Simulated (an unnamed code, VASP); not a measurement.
## Two plane-wave programs on Be2TeI

```
Be Te I
1.0
     3.44218   -1.98730    0.01565
     3.44218    1.98730    0.01565
    -0.04965    0.00000    7.62267
Be Te I
2 1 1
Cartesian
  4.5714 0.0000 0.2993
  4.5319 0.0000 5.7933
  6.8640 0.0000 0.7839
  2.2425 0.0000 4.6407
```

Change from the starting cell: the structure that the rattled cell fell into.

Alike in both runs: functional PBE; k mesh 14 × 14 × 6; occupations gaussian, width 0.1 eV; no spin polarisation.

The unnamed code relaxed the structure, and its values are those at the end. VASP's run is a single point on that final structure, the one shown.

|  | VASP | unnamed code |
| --- | --- | --- |
| version | VASP 6.6.1 | unnamed code |
| potentials or method | VASP PAW PBE potentials, release 64 (Be, Te, I), cutoff 520 eV | scalar-relativistic, plane waves, PAW |
| valence electrons in the cell | 17 | 37 |

VASP gave:

| Item | Value |
| --- | --- |
| gap on the k mesh at the Fermi level (eV) | none |
| pressure (GPa) | 0.1 |
| rms of the force components (eV/Å) | 0.003 |

Problem. What did the unnamed code give for the same quantities?

Solution. gap on the k mesh at the Fermi level (eV): none; pressure (GPa): 0.0; rms of the force components (eV/Å): 0.000.

A gap of «none» marks a metal or a gap that the smearing closes. VASP's potentials hold 17 valence electrons a cell and the unnamed code's 37, so a difference there can come from the potentials and not from the codes.

Neither program's run includes spin-orbit coupling.

Cost of the runs:

- unnamed code: 217 s of wall time on 1 thread of an AMD EPYC 9R45 (Zen 5), started by `dft run input.yaml --threads 1 --pin off --max-ram 2048MiB --backend cpu --events-out ev --progress --plain --runs-dir out`.

Each run was timed once on a shared host, so it is rough. The unnamed code's time covers its whole relaxation, of 6 steps. The unnamed code was a development build.
